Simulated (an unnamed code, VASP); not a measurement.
**InSb3: VASP beside the unnamed code**

INCAR

```
  PREC = Accurate
  ENCUT = 520
  EDIFF = 1E-6
  ISMEAR = 0
  SIGMA = 0.15
  LREAL = False
  LASPH = True
  NELM = 60
  ALGO = Normal
  ISIF = 2
  LWAVE = False
  LCHARG = False
  GGA = PS
  IVDW = 12
  NBANDS = 22
```

KPOINTS

```
regular mesh
0
Gamma
  12 12 12
```

POSCAR

```
InSb3
1.0
    0.0000000000      3.6620664019      3.6071354059
    3.6620664019      0.0000000000      3.6071354059
    3.6620664019      3.6620664019      0.0000000000
In Sb
1 3
Direct
    0.0000000000      0.0000000000      0.0000000000
    0.2500000000      0.2500000000      0.2500000000
    0.7500000000      0.7500000000      0.7500000000
    0.5000000000      0.5000000000      0.5000000000
```

Input for the unnamed code:

```yaml
crystal:
  lattice:
    - [0.0, 3.6620664019, 3.6071354059]
    - [3.6620664019, 0.0, 3.6071354059]
    - [3.6620664019, 3.6620664019, 0.0]
  atoms:
    - { symbol: In, position: [0.0, 0.0, 0.0] }
    - { symbol: Sb, position: [0.25, 0.25, 0.25] }
    - { symbol: Sb, position: [0.75, 0.75, 0.75] }
    - { symbol: Sb, position: [0.5, 0.5, 0.5] }
basis:
  ecutwfc: 420
kpoints:
  mp_grid: { grid: [12, 12, 12] }
hamiltonian:
  xc: pbesol
  dispersion: d3bj
scf:
  occupations: { method: gaussian, width: 0.15 }
output:
  forces: true
  stress: true
  eigenvalues: true
```

Change from the starting cell: strain -0.0150 x Voigt [0, 0, 1, 0, 0, 0], atoms carried along.

Alike in both runs: task single point; functional PBEsol; dispersion D3(BJ); k mesh 12 × 12 × 12; occupations gaussian, width 0.15 eV; no spin polarisation.

|  | VASP | unnamed code |
| --- | --- | --- |
| version | VASP 6.6.1 | unnamed code |
| potentials or method | VASP PAW PBE potentials, release 64 (In_d, Sb) | scalar-relativistic, plane waves, PAW |
| plane-wave cutoff (eV) | 520 | 420 |
| valence electrons in the cell | 28 | 58 |

```tsv
	VASP	unnamed code	unnamed code less VASP
gap on the k mesh at the Fermi level (eV)	none	none	-
pressure (GPa)	1.5	1.4	-0.05
traceless stress, the component that is largest in VASP (GPa)	0.15	0.15	-0.001
```

VASP's potentials were made for PBE, not for PBEsol. A gap of «none» marks a metal or a gap that the smearing closes. VASP's potentials hold 28 valence electrons a cell and the unnamed code's 58, so a difference there can come from the potentials and not from the codes.

Spin-orbit coupling is off throughout.

Run times:

|  | VASP | unnamed code |
| --- | --- | --- |
| wall time | not given | 8.3 s |
| run on | 1 core | 1 thread |
| processor | Intel Xeon 6975P-C (Granite Rapids) | AMD EPYC 9R45 (Zen 5) |
| launch command | `mpirun -np 1 vasp_std > vasp.out` | `dft run input.yaml --threads 1 --pin off --max-ram 2560MiB --backend cpu --events-out ev --progress --plain --runs-dir out` |

Each run was timed once on a host shared with other jobs, which can slow it. A run may also have computed things that aren't shown. The unnamed code was a development build.
